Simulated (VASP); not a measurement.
# Cs in VASP: single point with PBE

Aim: the single point of Cs with PBE.

Program: VASP 6.6.1. These are calculated values, not measurements. Logs are shortened: lines on timing, memory, paths and dates and some standing lists are left out, and cuts for length are marked.

## 1. The cell of the first run

The cell holds a sublattice, 2 atoms: a = 7.517 Å, b = 7.517 Å, c = 7.517 Å, α = 60.00°, β = 60.00°, γ = 60.00°.

## 2. Single point, PBE

INCAR reads:

```
SYSTEM = Cs
  PREC = Accurate
  ENCUT = 400
  EDIFF = 1E-6
  ISMEAR = 0
  SIGMA = 0.1
  LREAL = .FALSE.
  LASPH = .TRUE.
  NELM = 120
  ALGO = Normal
  ISIF = 2
  LWAVE = .FALSE.
  LCHARG = .FALSE.
  GGA = PE
  NBANDS = 16
  GGA_COMPAT = .FALSE.
```

KPOINTS reads:

```
Automatic mesh
0
G
  4 4 4
  0 0 0
```

POSCAR reads:

```
Cs
1.0
    0.0000000000      5.3151780000      5.3151780000
    5.3151780000      0.0000000000      5.3151780000
    5.3151780000      5.3151780000      0.0000000000
Cs
2
Direct
    0.7500000000      0.7500000000      0.7500000000
    0.2500000000      0.2500000000      0.2500000000
```

Potentials or basis: VASP PAW PBE potentials, release 64 (Cs_sv).

Launch:

```sh
> cat potpaw_PBE.64/Cs_sv/POTCAR > POTCAR
> mpirun -np 1 vasp_std > vasp.out
```

OUTCAR:

```text
SYSTEM = Cs
   PREC = Accurate
   ENCUT = 400
   EDIFF = 1E-6
   ISMEAR = 0
   LREAL = .FALSE.
   LASPH = .TRUE.
   NELM = 120
   ISIF = 2
   GGA = PE

 ion  position               nearest neighbor table
   1  0.750  0.750  0.750-
   2  0.250  0.250  0.250-

  LATTYP: Found a face centered cubic cell.
 ALAT       =    10.6303560000

  Lattice vectors:

 A1 = (   0.0000000000,   5.3151780000,   5.3151780000)
 A2 = (   5.3151780000,   0.0000000000,   5.3151780000)
 A3 = (   5.3151780000,   5.3151780000,   0.0000000000)

Analysis of symmetry for initial positions (statically):
=====================================================================
 Subroutine PRICEL returns following result:

  LATTYP: Found a simple cubic cell.
 ALAT       =     5.3151780000

  Lattice vectors:

 A1 = (  -5.3151780000,   0.0000000000,   0.0000000000)
 A2 = (   0.0000000000,   0.0000000000,   5.3151780000)
 A3 = (   0.0000000000,   5.3151780000,   0.0000000000)

   2 primitive cells build up your supercell.

 Routine SETGRP: Setting up the symmetry group for a
 face centered cubic supercell.

 Subroutine GETGRP returns: Found 48 space group operations
 (whereof 48 operations were pure point group operations)
 out of a pool of 48 trial point group operations.

The static configuration has the point symmetry O_h .

Analysis of symmetry for dynamics (positions and initial velocities):
=====================================================================
 Subroutine PRICEL returns following result:

  LATTYP: Found a simple cubic cell.
 ALAT       =     5.3151780000

  Lattice vectors:

 A1 = (  -5.3151780000,   0.0000000000,   0.0000000000)
 A2 = (   0.0000000000,   0.0000000000,   5.3151780000)
 A3 = (   0.0000000000,   5.3151780000,   0.0000000000)

   2 primitive cells build up your supercell.

 Routine SETGRP: Setting up the symmetry group for a
 face centered cubic supercell.

 Subroutine GETGRP returns: Found 48 space group operations
 (whereof 48 operations were pure point group operations)
 out of a pool of 48 trial point group operations.

The dynamic configuration has the point symmetry O_h .

 Subroutine INISYM returns: Found 48 space group operations
 (whereof 48 operations are pure point group operations),
 and found     2 'primitive' translations

----------------------------------------------------------------------------------------

                                     Primitive cell

  volume of cell :     150.1597

  direct lattice vectors                    reciprocal lattice vectors
    -5.315178000  0.000000000  0.000000000    -0.188140454  0.000000000  0.000000000
     0.000000000  0.000000000  5.315178000     0.000000000  0.000000000  0.188140454
     0.000000000  5.315178000  0.000000000     0.000000000  0.188140454  0.000000000

  length of vectors
     5.315178000  5.315178000  5.315178000     0.188140454  0.188140454  0.188140454

  position of ions in fractional coordinates (direct lattice)
     0.500000000  0.500000000  0.500000000

  ion indices of the primitive-cell ions
   primitive index   ion index
                 1           1

----------------------------------------------------------------------------------------

 KPOINTS: Automatic mesh

Automatic generation of k-mesh.
 Grid dimensions read from file:
 generate k-points for:    4    4    4

 Generating k-lattice:

  Cartesian coordinates                     Fractional coordinates (reciprocal lattice)
    -0.023517557  0.023517557  0.023517557     0.250000000  0.000000000  0.000000000
     0.023517557 -0.023517557  0.023517557     0.000000000  0.250000000  0.000000000
     0.023517557  0.023517557 -0.023517557     0.000000000  0.000000000  0.250000000

  Length of vectors
     0.040733603  0.040733603  0.040733603

  Shift w.r.t. Gamma in fractional coordinates (k-lattice)
     0.000000000  0.000000000  0.000000000

 Subroutine IBZKPT returns following result:
 ===========================================

 Found      8 irreducible k-points:

 Following reciprocal coordinates:
            Coordinates               Weight
  0.000000  0.000000  0.000000      1.000000
  0.250000  0.000000  0.000000      8.000000
  0.500000  0.000000  0.000000      4.000000
  0.250000  0.250000  0.000000      6.000000
  0.500000  0.250000  0.000000     24.000000
 -0.250000  0.250000  0.000000     12.000000
  0.500000  0.500000  0.000000      3.000000
 -0.250000  0.500000  0.250000      6.000000
   k-points           NKPTS =      8   k-points in BZ     NKDIM =      8   number of bands    NBANDS=     16
   number of dos      NEDOS =    301   number of ions     NIONS =      2
   total plane-waves  NPLWV = 125000
   dimension x,y,z NGX =    50 NGY =   50 NGZ =   50
   dimension x,y,z NGXF=   100 NGYF=  100 NGZF=  100
   ions per type =               2
   NGX,Y,Z   is equivalent  to a cutoff of  11.06, 11.06, 11.06 a.u.
   NGXF,Y,Z  is equivalent  to a cutoff of  22.12, 22.12, 22.12 a.u.
 SYSTEM =  Cs
   PREC   = accura    normal or accurate (medium, high low for compatibility)
   ISTART =      0    job   : 0-new  1-cont  2-samecut
   ICHARG =      2    charge: 1-file 2-atom 10-const
   ISPIN  =      1    spin polarized calculation?
   LNONCOLLINEAR =      F non collinear calculations
   LSORBIT =      F    spin-orbit coupling
   LASPH  =      T    aspherical Exc in radial PAW
   ENCUT  =  400.0 eV  29.40 Ry    5.42 a.u.  12.26 12.26 12.26*2*pi/ulx,y,z
   NELM   =    120;   NELMIN=  2; NELMDL= -5     # of ELM steps
   EDIFF  = 0.1E-05   stopping-criterion for ELM
   LREAL  =      F    real-space projection
   EDIFFG = 0.1E-04   stopping-criterion for IOM
   NSW    =      0    number of steps for IOM
   IBRION =     -1    ionic relax: 0-MD 1-quasi-New 2-CG
   NFREE  =      0    steps in history (QN), initial steepest desc. (CG)
   ISIF   =      2    stress and relaxation
   ISYM   =      2    0-nonsym 1-usesym 2-fastsym
   POTIM  = 0.5000    time-step for ionic-motion
   TEBEG  =    0.0;   TEEND  =   0.0 temperature during run
   PSTRESS=    0.0 pullay stress
   NELECT =      18.0000    total number of electrons
   NUPDOWN=      -1.0000    fix difference up-down
   EMIN   =  10.00;   EMAX   =-10.00  energy-range for DOS
   EFERMI =   0.00;   METHOD = LEGACY
   ISMEAR =     0;   SIGMA  =   0.10  broadening in eV -4-tet -1-fermi 0-gaus
   EFERMI_NEDOS =   21; number of points for ismear=-14 and -15
   IALGO  =     38    algorithm
   IMIX   =      4    mixing-type and parameters
     AMIX     =   0.40;   BMIX     =  1.00
     AMIX_MAG =   1.60;   BMIX_MAG =  1.00
  volume/ion in A,a.u.               =     150.16      1013.33
  Fermi-wavevector in a.u.,A,eV,Ry     =   0.640675  1.210700  5.584710  0.410465
  Thomas-Fermi vector in A             =   1.706761
   LORBIT       =      0    0 simple, 1 ext, 2 COOP (PROOUT), +10 PAW based schemes
   GGA     = PE    functional components
   LHFCALC =     F    Hartree Fock is set to
   AEXX    =    0.0000 exact exchange contribution
   IVDW    =     0    specifies the selected vdW correction
   LEPSILON=     F    determine dielectric tensor
   LRPA    =     F    only Hartree local field effects (RPA)
 non-spin polarized calculation
 Gauss-broadening in eV      SIGMA  =   0.10
  energy-cutoff  :      400.00
  volume of cell :      300.32
 maximum number of plane-waves:      5577
 NGX is ok and might be reduce to    50
   NGX = 25   NGY = 25   NGZ = 25

 number of electron      17.9999994 magnetization

 Free energy of the ion-electron system (eV)
  ---------------------------------------------------
  ext. energy  EPLUGINS =         0.00000000
  ---------------------------------------------------
  free energy    TOTEN  =        -1.52341518 eV

  energy without entropy =       -1.51453822  energy(sigma->0) =       -1.51897670

 E-fermi :   0.0469     XC(G=0):  -4.7655

 val. band max:       -0.3140592114   @ k =   0.5000   0.5000   0.0000
 cond. band min:       0.1492642652   @ k =  -0.2500   0.5000   0.2500
 fundamental gap:      0.4633234766
 Fermi energy:         0.0469289333

 k-point     1 :       0.0000    0.0000    0.0000
  band No.  band energies     occupation
      1     -24.2326      2.00000
      2     -24.2241      2.00000
      3     -11.0586      2.00000
      4     -11.0586      2.00000
      5     -11.0586      2.00000
      6     -10.9888      2.00000
[... 8 lines left out ...]
     15       2.7448      0.00000
     16       3.0917      0.00000

 k-point     2 :       0.2500    0.0000    0.0000
  band No.  band energies     occupation
      1     -24.2313      2.00000
      2     -24.2253      2.00000
      3     -11.0500      2.00000
      4     -11.0488      2.00000
      5     -11.0488      2.00000
      6     -11.0009      2.00000
[... 8 lines left out ...]
     15       2.1665      0.00000
     16       2.6953      0.00000

 k-point     3 :       0.5000    0.0000    0.0000
  band No.  band energies     occupation
      1     -24.2283      2.00000
      2     -24.2283      2.00000
      3     -11.0272      2.00000
      4     -11.0272      2.00000
      5     -11.0246      2.00000
      6     -11.0246      2.00000
[... 8 lines left out ...]
     15       1.9674      0.00000
     16       1.9674      0.00000

 k-point     4 :       0.2500    0.2500    0.0000
  band No.  band energies     occupation
      1     -24.2311      2.00000
      2     -24.2254      2.00000
      3     -11.0636      2.00000
      4     -11.0636      2.00000
      5     -11.0345      2.00000
      6     -11.0166      2.00000
[... 8 lines left out ...]
     15       1.6387      0.00000
     16       2.9598      0.00000

 k-point     5 :       0.5000    0.2500    0.0000
  band No.  band energies     occupation
      1     -24.2293      2.00000
      2     -24.2273      2.00000
      3     -11.0633      2.00000
      4     -11.0565      2.00000
      5     -11.0556      2.00000
      6     -10.9947      2.00000
[... 8 lines left out ...]
     15       1.9804      0.00000
     16       2.3591      0.00000

 k-point     6 :      -0.2500    0.2500    0.0000
  band No.  band energies     occupation
      1     -24.2297      2.00000
      2     -24.2269      2.00000
      3     -11.0687      2.00000
      4     -11.0309      2.00000
      5     -11.0290      2.00000
      6     -11.0218      2.00000
[... 8 lines left out ...]
     15       2.1248      0.00000
     16       2.2300      0.00000

 k-point     7 :       0.5000    0.5000    0.0000
  band No.  band energies     occupation
      1     -24.2297      2.00000
      2     -24.2268      2.00000
      3     -11.0792      2.00000
      4     -11.0686      2.00000
      5     -11.0686      2.00000
      6     -10.9812      2.00000
[... 8 lines left out ...]
     15       1.6361      0.00000
     16       2.5784      0.00000

 k-point     8 :      -0.2500    0.5000    0.2500
  band No.  band energies     occupation
      1     -24.2283      2.00000
      2     -24.2283      2.00000
      3     -11.0739      2.00000
      4     -11.0739      2.00000
      5     -11.0253      2.00000
      6     -11.0253      2.00000
[... 8 lines left out ...]
     15       1.9814      0.00000
     16       1.9814      0.00000

------------------------ aborting loop because EDIFF is reached ----------------------------------------

  FORCE on cell =-STRESS in cart. coord.  units (eV):
  Direction    XX          YY          ZZ          XY          YZ          ZX
  --------------------------------------------------------------------------------------
  -------------------------------------------------------------------------------------
  Total       -0.3736447     -0.3736447     -0.3736447      0.0000000     -0.0000000     -0.0000000
  in kB       -1.9933612     -1.9933612     -1.9933612      0.0000000     -0.0000000     -0.0000000
  external PRESSURE =      -1.9933612 kB  Pullay stress =       0.0000000 kB

 VOLUME and BASIS-vectors are now :
 -----------------------------------------------------------------------------
  energy-cutoff  :      400.00
  volume of cell :      300.32
      direct lattice vectors                 reciprocal lattice vectors
     0.000000000  5.315178000  5.315178000    -0.094070227  0.094070227  0.094070227
     5.315178000  0.000000000  5.315178000     0.094070227 -0.094070227  0.094070227
     5.315178000  5.315178000  0.000000000     0.094070227  0.094070227 -0.094070227

 POSITION                                       TOTAL-FORCE (eV/Angst)
 -----------------------------------------------------------------------------------
      7.97277      7.97277      7.97277        -0.000000     -0.000000     -0.000000
      2.65759      2.65759      2.65759         0.000000      0.000000      0.000000
 -----------------------------------------------------------------------------------
    total drift:                               -0.000000      0.000000     -0.000000

  FREE ENERGIE OF THE ION-ELECTRON SYSTEM (eV)
  ---------------------------------------------------
  free  energy   TOTEN  =        -1.5234151757 eV

  energy  without entropy=       -1.5145382234  energy(sigma->0) =       -1.51897670
```

Wall time 12 s (1 thread of Intel Xeon 6975P-C (Granite Rapids), shared host); peak memory 0.31 GiB.

What came out:

```
Free energy            : -1.5234 eV
Pressure               : -0.2 GPa
Band gap on the k mesh : zero (band 9 reaches 0.15 eV, above the bottom of band 10 at -0.35 eV)
```

Levels at points of the mesh, in eV from the Fermi level:
```csv
k point,band 5,band 6,band 7,band 8,band 9,band 10,band 11,band 12,band 13,band 14
"(0.00, 0.00, 0.00)",-11.11,-11.04,-11.04,-11.04,-1.57,1.01,1.01,1.01,1.23,1.23
"(0.50, 0.00, 0.00)",-11.07,-11.07,-11.07,-11.07,-0.40,-0.40,1.46,1.46,1.46,1.46
"(0.50, 0.50, 0.00)",-11.12,-11.03,-11.03,-11.02,-0.36,0.21,0.37,0.88,1.54,1.54
```

Caveat: spin-orbit coupling is left out, which moves the levels of the heavy elements.
